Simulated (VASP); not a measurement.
# BP (Imm2) in VASP: further runs

Runs on BP. Level: r2SCAN. Tasks: single point.

All numbers are computed with VASP 6.6.1; they aren't measurements. Logs are shortened: lines on timing, memory, paths and dates and some standing lists are left out, and cuts for length are marked.

### Step 1. The cell of the first run

Symmetry: Imm2, No. 44, orthorhombic system. The conventional cell has a = 3.189 Å, b = 3.229 Å, c = 4.538 Å, α = 90.00°, β = 90.00°, γ = 90.00°. Within 2.6 Å of B (site symmetry mm2) lie 4 P at 1.96 to 1.97 Å. P (site symmetry mm2) has 4 B at 1.96 to 1.97 Å within 2.6 Å.

### Step 2. Single point, r2SCAN (strain +0.0125 x Voigt [0, 0, 0, 0, 1, 0])

The input, POSCAR:

```
BP
1.0
    0.0141812500      2.2690000000      2.2690000000
    2.2831812500      0.0000000000      2.2831812500
    2.2690000000      2.2690000000      0.0141812500
B P
1 1
Direct
    0.0000000000      0.0000000000      0.0000000000
    0.7500000000      0.7500000000      0.7500000000
```

The input, INCAR.step1:

```
SYSTEM = BP
  PREC = Accurate
  ENCUT = 520
  ISMEAR = 0
  SIGMA = 0.05
  LREAL = .False.
  LASPH = .True.
  NELM = 80
  NBANDS = 11
  GGA = PE
  ALGO = Normal
  EDIFF = 1E-4
  LWAVE = .True.
  LCHARG = .False.
```

The input, INCAR.step2:

```
SYSTEM = BP
  PREC = Accurate
  ENCUT = 520
  EDIFF = 1E-6
  ISMEAR = 0
  SIGMA = 0.05
  LREAL = .False.
  LASPH = .True.
  NELM = 80
  ALGO = Normal
  ISIF = 2
  LWAVE = .False.
  LCHARG = .False.
  METAGGA = R2SCAN
  LMIXTAU = .True.
  NBANDS = 11
  ISTART = 1
```

The input, KPOINTS:

```
regular mesh
0
Gamma
  10 10 10
  0 0 0
```

Potentials or basis: VASP PAW PBE potentials, release 64 (B, P).

Started as:

```bash
cat potpaw_PBE.64/B/POTCAR potpaw_PBE.64/P/POTCAR > POTCAR
cp INCAR.step1 INCAR
mpirun -np 1 vasp_std > vasp.out
cp INCAR.step2 INCAR
mpirun -np 1 vasp_std > vasp.out
```

OUTCAR:

```text
SYSTEM = BP
   PREC = Accurate
   ENCUT = 520
   EDIFF = 1E-6
   ISMEAR = 0
   LREAL = .False.
   LASPH = .True.
   NELM = 80
   ISIF = 2
   METAGGA = R2SCAN
   ISTART = 1

 ion  position               nearest neighbor table
   1  0.000  0.000  0.000-   2 1.96   2 1.96   2 1.97   2 1.97
   2  0.750  0.750  0.750-   1 1.96   1 1.96   1 1.97   1 1.97

  LATTYP: Found a body centered orthorhombic cell.
 ALAT       =     3.1887952569
 B/A-ratio  =     1.0125786164
 C/A-ratio  =     1.4231079873

  Lattice vectors:

 A1 = (   0.0141812500,  -2.2690000000,   2.2690000000)
 A2 = (  -0.0141812500,  -2.2690000000,  -2.2690000000)
 A3 = (   2.2690000000,   2.2690000000,   0.0141812500)

Analysis of symmetry for initial positions (statically):
=====================================================================
 Subroutine PRICEL returns:
 Original cell was already a primitive cell.

 Routine SETGRP: Setting up the symmetry group for a
 body centered orthorhombic supercell.

 Subroutine GETGRP returns: Found  4 space group operations
 (whereof  4 operations were pure point group operations)
 out of a pool of  8 trial point group operations.

The static configuration has the point symmetry C_2v.

Analysis of symmetry for dynamics (positions and initial velocities):
=====================================================================
 Subroutine PRICEL returns:
 Original cell was already a primitive cell.

 Routine SETGRP: Setting up the symmetry group for a
 body centered orthorhombic supercell.

 Subroutine GETGRP returns: Found  4 space group operations
 (whereof  4 operations were pure point group operations)
 out of a pool of  8 trial point group operations.

The dynamic configuration has the point symmetry C_2v.

 Subroutine INISYM returns: Found  4 space group operations
 (whereof  4 operations are pure point group operations),
 and found     1 'primitive' translations

----------------------------------------------------------------------------------------

                                     Primitive cell

  volume of cell :      23.3623

  direct lattice vectors                    reciprocal lattice vectors
     0.014181250  2.269000000  2.269000000    -0.221747313  0.220361393  0.221747313
     2.283181250  0.000000000  2.283181250     0.218992688 -0.220361393  0.218992688
     2.269000000  2.269000000  0.014181250     0.221747313  0.220361393 -0.221747313

  length of vectors
     3.208881909  3.228905889  3.208881909     0.383279122  0.380098327  0.383279122

  position of ions in fractional coordinates (direct lattice)
     0.000000000  0.000000000  0.000000000
     0.750000000  0.750000000  0.750000000

  ion indices of the primitive-cell ions
   primitive index   ion index
                 1           1
                 2           2

----------------------------------------------------------------------------------------

 KPOINTS: regular mesh

Automatic generation of k-mesh.
 Grid dimensions read from file:
 generate k-points for:   10   10   10

 Generating k-lattice:

  Cartesian coordinates                     Fractional coordinates (reciprocal lattice)
    -0.022174731  0.022036139  0.022174731     0.100000000  0.000000000  0.000000000
     0.021899269 -0.022036139  0.021899269     0.000000000  0.100000000  0.000000000
     0.022174731  0.022036139 -0.022174731     0.000000000  0.000000000  0.100000000

  Length of vectors
     0.038327912  0.038009833  0.038327912

  Shift w.r.t. Gamma in fractional coordinates (k-lattice)
     0.000000000  0.000000000  0.000000000

 Subroutine IBZKPT returns following result:
 ===========================================

 Found    171 irreducible k-points:

 Following reciprocal coordinates:
            Coordinates               Weight
  0.000000  0.000000  0.000000      1.000000
  0.100000  0.000000 -0.000000      4.000000
  0.200000  0.000000 -0.000000      4.000000
  0.300000  0.000000 -0.000000      4.000000
  0.400000  0.000000 -0.000000      4.000000
  0.500000  0.000000 -0.000000      2.000000
[... 16 lines left out ...]
 -0.400000  0.200000  0.000000      8.000000
 -0.300000  0.200000  0.000000      8.000000
 [... further k-points ...]
   k-points           NKPTS =    171   k-points in BZ     NKDIM =    171   number of bands    NBANDS=     11
   number of dos      NEDOS =    301   number of ions     NIONS =      2
   total plane-waves  NPLWV =  13824
   dimension x,y,z NGX =    24 NGY =   24 NGZ =   24
   dimension x,y,z NGXF=    48 NGYF=   48 NGZF=   48
   ions per type =               1   1
   NGX,Y,Z   is equivalent  to a cutoff of  12.43, 12.36, 12.43 a.u.
   NGXF,Y,Z  is equivalent  to a cutoff of  24.87, 24.71, 24.87 a.u.
 SYSTEM =  BP
   PREC   = accura    normal or accurate (medium, high low for compatibility)
   ISTART =      1    job   : 0-new  1-cont  2-samecut
   ICHARG =      0    charge: 1-file 2-atom 10-const
   ISPIN  =      1    spin polarized calculation?
   LNONCOLLINEAR =      F non collinear calculations
   LSORBIT =      F    spin-orbit coupling
   LASPH  =      T    aspherical Exc in radial PAW
   ENCUT  =  520.0 eV  38.22 Ry    6.18 a.u.   5.97  6.00  5.97*2*pi/ulx,y,z
   NELM   =     80;   NELMIN=  2; NELMDL=  0     # of ELM steps
   EDIFF  = 0.1E-05   stopping-criterion for ELM
   LREAL  =      F    real-space projection
   EDIFFG = 0.1E-04   stopping-criterion for IOM
   NSW    =      0    number of steps for IOM
   IBRION =     -1    ionic relax: 0-MD 1-quasi-New 2-CG
   NFREE  =      0    steps in history (QN), initial steepest desc. (CG)
   ISIF   =      2    stress and relaxation
   ISYM   =      2    0-nonsym 1-usesym 2-fastsym
   POTIM  = 0.5000    time-step for ionic-motion
   TEBEG  =    0.0;   TEEND  =   0.0 temperature during run
   PSTRESS=    0.0 pullay stress
   NELECT =       8.0000    total number of electrons
   NUPDOWN=      -1.0000    fix difference up-down
   EMIN   =  10.00;   EMAX   =-10.00  energy-range for DOS
   EFERMI =   0.00;   METHOD = LEGACY
   ISMEAR =     0;   SIGMA  =   0.05  broadening in eV -4-tet -1-fermi 0-gaus
   EFERMI_NEDOS =   21; number of points for ismear=-14 and -15
   IALGO  =     38    algorithm
   IMIX   =      4    mixing-type and parameters
     AMIX     =   0.40;   BMIX     =  1.00
     AMIX_MAG =   1.60;   BMIX_MAG =  1.00
  volume/ion in A,a.u.               =      11.68        78.83
  Fermi-wavevector in a.u.,A,eV,Ry     =   1.145335  2.164370 17.848027  1.311793
  Thomas-Fermi vector in A             =   2.282024
   LORBIT       =      0    0 simple, 1 ext, 2 COOP (PROOUT), +10 PAW based schemes
   METAGGA = R2SCAN    functional components
   LHFCALC =     F    Hartree Fock is set to
   AEXX    =    0.0000 exact exchange contribution
   IVDW    =     0    specifies the selected vdW correction
   LEPSILON=     F    determine dielectric tensor
   LRPA    =     F    only Hartree local field effects (RPA)
 non-spin polarized calculation
 Gauss-broadening in eV      SIGMA  =   0.05
  energy-cutoff  :      520.00
  volume of cell :       23.36
 maximum number of plane-waves:       640
   NGX = 11   NGY = 13   NGZ = 11

 number of electron       8.0000000 magnetization

 Free energy of the ion-electron system (eV)
  ---------------------------------------------------
  ext. energy  EPLUGINS =         0.00000000
  ---------------------------------------------------
  free energy    TOTEN  =       -17.30883383 eV

  energy without entropy =      -17.30883383  energy(sigma->0) =      -17.30883383

 E-fermi :   7.6850     XC(G=0): -11.5010

 val. band max:        7.4070110694   @ k =   0.0000   0.0000   0.0000
 cond. band min:       8.8257057785   @ k =   0.4000   0.0000   0.4000
 fundamental gap:      1.4186947091
 Fermi energy:         7.6850317286

 k-point     1 :       0.0000    0.0000    0.0000
  band No.  band energies     occupation
      1      -8.8708      2.00000
      2       7.3731      2.00000
      3       7.3874      2.00000
      4       7.4070      2.00000
      5      10.8973      0.00000
      6      11.0219      0.00000
      7      11.1638      0.00000
      8      15.4092      0.00000
      9      19.7972      0.00000
     10      20.0366      0.00000
     11      20.0391      0.00000

 k-point     2 :       0.1000    0.0000   -0.0000
  band No.  band energies     occupation
      1      -8.6794      2.00000
      2       6.0583      2.00000
      3       7.0516      2.00000
      4       7.0724      2.00000
      5      11.3467      0.00000
      6      11.4557      0.00000
      7      11.5942      0.00000
      8      15.9665      0.00000
      9      19.3251      0.00000
     10      19.3597      0.00000
     11      20.4034      0.00000

 k-point     3 :       0.2000    0.0000   -0.0000
  band No.  band energies     occupation
      1      -8.1125      2.00000
      2       3.6028      2.00000
      3       6.4494      2.00000
      4       6.4631      2.00000
      5      11.7112      0.00000
      6      12.1358      0.00000
      7      12.3025      0.00000
      8      17.2094      0.00000
      9      18.6815      0.00000
     10      18.7750      0.00000
     11      21.2367      0.00000

 k-point     4 :       0.3000    0.0000   -0.0000
  band No.  band energies     occupation
      1      -7.2006      2.00000
      2       1.1107      2.00000
      3       5.9278      2.00000
      4       5.9296      2.00000
      5      11.6079      0.00000
      6      12.4897      0.00000
      7      12.6397      0.00000
      8      18.1582      0.00000
      9      19.3012      0.00000
     10      19.4518      0.00000
     11      21.4617      0.00000
[... 239 lines left out ...]
 k-point    22 :       0.5000    0.2000    0.0000
  band No.  band energies     occupation
      1      -5.0811      2.00000
      2      -1.1431      2.00000
      3       3.0671      2.00000
      4       4.3792      2.00000
      5      10.6372      0.00000
      6      14.8271      0.00000
      7      14.9559      0.00000
      8      15.9257      0.00000
      9      21.1211      0.00000
     10      23.0153      0.00000
     11      25.0850      0.00000

 k-point    23 :      -0.4000    0.2000    0.0000
  band No.  band energies     occupation
      1      -4.8431      2.00000
      2      -1.4569      2.00000
      3       2.5873      2.00000
      4       4.7378      2.00000
      5      11.0067      0.00000
      6      14.4387      0.00000
      7      14.8017      0.00000
      8      18.2726      0.00000
      9      19.6913      0.00000
     10      20.5493      0.00000
     11      25.0374      0.00000

 k-point    24 :      -0.3000    0.2000    0.0000
  band No.  band energies     occupation
      1      -5.8479      2.00000
      2       0.0553      2.00000
      3       2.4576      2.00000
      4       5.3436      2.00000
      5      11.6061      0.00000
      6      13.9275      0.00000
      7      14.7336      0.00000
      8      17.4986      0.00000
      9      18.3468      0.00000
     10      20.8886      0.00000
     11      25.3204      0.00000

 [... further k-points ...]
[... 5 lines left out ...]
  --------------------------------------------------------------------------------------
  -------------------------------------------------------------------------------------
  Total       -0.0914959     -0.0960412     -0.0914959      0.0000000      0.0000000     -0.3894774
  in kB       -6.2747429     -6.5864557     -6.2747429      0.0000000      0.0000000    -26.7101500
  external PRESSURE =      -6.3786471 kB  Pullay stress =       0.0000000 kB

 VOLUME and BASIS-vectors are now :
 -----------------------------------------------------------------------------
  energy-cutoff  :      520.00
  volume of cell :       23.36
      direct lattice vectors                 reciprocal lattice vectors
     0.014181250  2.269000000  2.269000000    -0.221747313  0.220361393  0.221747313
     2.283181250  0.000000000  2.283181250     0.218992688 -0.220361393  0.218992688
     2.269000000  2.269000000  0.014181250     0.221747313  0.220361393 -0.221747313

 POSITION                                       TOTAL-FORCE (eV/Angst)
 -----------------------------------------------------------------------------------
      0.00000      0.00000      0.00000         0.000000     -0.084497      0.000000
      3.42477      3.40350      3.42477        -0.000000      0.084497     -0.000000
 -----------------------------------------------------------------------------------
    total drift:                               -0.000000     -0.000003     -0.000000

  FREE ENERGIE OF THE ION-ELECTRON SYSTEM (eV)
  ---------------------------------------------------
  free  energy   TOTEN  =       -17.3088338303 eV

  energy  without entropy=      -17.3088338303  energy(sigma->0) =      -17.30883383
```

It took 2.4 min on 1 thread of Intel Xeon Platinum 8175M at 2.50GHz (Skylake/Cascade Lake), shared host; peak memory 0.17 GiB.

What came out:

```
Free energy            : -17.3088 eV
Pressure               : -0.6 GPa
Largest force          : 0.084 eV/Å
Band gap on the k mesh : 1.42 eV (least direct gap 3.49 eV)
```

Forces in eV/Å, atoms in the order of the input:
```
B    0.000 -0.084  0.000
P    0.000  0.084  0.000
```

Stress tensor (GPa, compression positive):
```
-0.63  0.00 -2.67
 0.00 -0.66  0.00
-2.67  0.00 -0.63
```

Levels at points of the mesh, in eV from the valence-band top:
```csv
k point,band 2,band 3,band 4,band 5,band 6,band 7
"(0.00, 0.00, 0.00)",-0.03,-0.02,0.00,3.49,3.61,3.76
"(0.50, 0.00, 0.00)",-9.52,-1.93,-1.92,4.03,4.91,5.06
"(0.00, 0.50, 0.00)",-9.51,-1.84,-1.84,4.21,4.98,5.12
"(0.50, 0.50, 0.00)",-9.15,-4.36,-4.36,1.52,1.89,13.03
"(0.50, 0.00, 0.50)",-9.14,-4.46,-4.27,1.48,1.93,13.00
```

Caveat: the cell differs from its parent crystal (strain +0.0125 x Voigt [0, 0, 0, 0, 1, 0]); the PAW data sets were made with another functional, which shifts forces and pressure a little. A k mesh can miss the band edges.

### Step 3. Single point, r2SCAN (strain +0.0075 x Voigt [0, 0, 0, 0, 1, 0])

The input, POSCAR:

```
BP
1.0
    0.0085087500      2.2690000000      2.2690000000
    2.2775087500      0.0000000000      2.2775087500
    2.2690000000      2.2690000000      0.0085087500
B P
1 1
Direct
    0.0000000000      0.0000000000      0.0000000000
    0.7500000000      0.7500000000      0.7500000000
```

The input, INCAR.step1:

```
ALGO = Normal
EDIFF = 1E-4
ENCUT = 520
GGA = PE
ISMEAR = 0
LASPH = True
LCHARG = False
LREAL = False
LWAVE = True
NBANDS = 11
NELM = 100
PREC = Accurate
SIGMA = 0.05
```

The input, INCAR.step2:

```
ALGO = Normal
EDIFF = 1E-6
ENCUT = 520
ISIF = 2
ISMEAR = 0
ISTART = 1
LASPH = True
LCHARG = True
LELF = True
LMIXTAU = True
LREAL = False
LVHAR = True
LWAVE = False
METAGGA = R2SCAN
NBANDS = 11
NELM = 100
PREC = Accurate
SIGMA = 0.05
```

The input, KPOINTS:

```
k-points
0
Gamma
  10 10 10
```

Potentials or basis: VASP PAW PBE potentials, release 64 (B, P).

Started as:

```bash
cat potpaw_PBE.64/B/POTCAR potpaw_PBE.64/P/POTCAR > POTCAR
cp INCAR.step1 INCAR
mpirun -np 1 vasp_std > vasp.out
cp INCAR.step2 INCAR
mpirun -np 1 vasp_std > vasp.out
```

It took 2 min on 1 thread of Intel Xeon Platinum 8175M at 2.50GHz (Skylake/Cascade Lake), shared host; peak memory 0.16 GiB.

It converged, with:

```
Free energy            : -17.3104 eV
Pressure               : -0.7 GPa
Largest force          : 0.051 eV/Å
Band gap on the k mesh : 1.43 eV (least direct gap 3.55 eV)
```

Forces on the atoms (eV/Å):
```
B    0.000 -0.051  0.000
P    0.000  0.051  0.000
```

Stress tensor (GPa, compression positive):
```
-0.66  0.00 -1.60
 0.00 -0.67  0.00
-1.60  0.00 -0.66
```

Levels at points of the mesh, in eV from the valence-band top:
```tsv
k point	band 1	band 2	band 3	band 4	band 5	band 6	band 7	band 8
(0.00, 0.00, 0.00)	-16.27	-0.02	-0.01	0.00	3.55	3.63	3.71	8.00
(0.50, 0.00, 0.00)	-12.74	-9.51	-1.90	-1.90	4.07	4.96	5.05	10.88
(0.00, 0.50, 0.00)	-12.81	-9.51	-1.85	-1.85	4.18	5.00	5.08	10.94
(0.50, 0.50, 0.00)	-11.11	-9.14	-4.35	-4.35	1.53	1.90	13.05	13.05
(0.50, 0.00, 0.50)	-11.11	-9.14	-4.41	-4.30	1.52	1.91	13.02	13.08
```

Caveat: the cell differs from its parent crystal (strain +0.0075 x Voigt [0, 0, 0, 0, 1, 0]); the PAW data sets were made with another functional, which shifts forces and pressure a little. A k mesh can miss the band edges.

(Continued in part 2 of 2.)
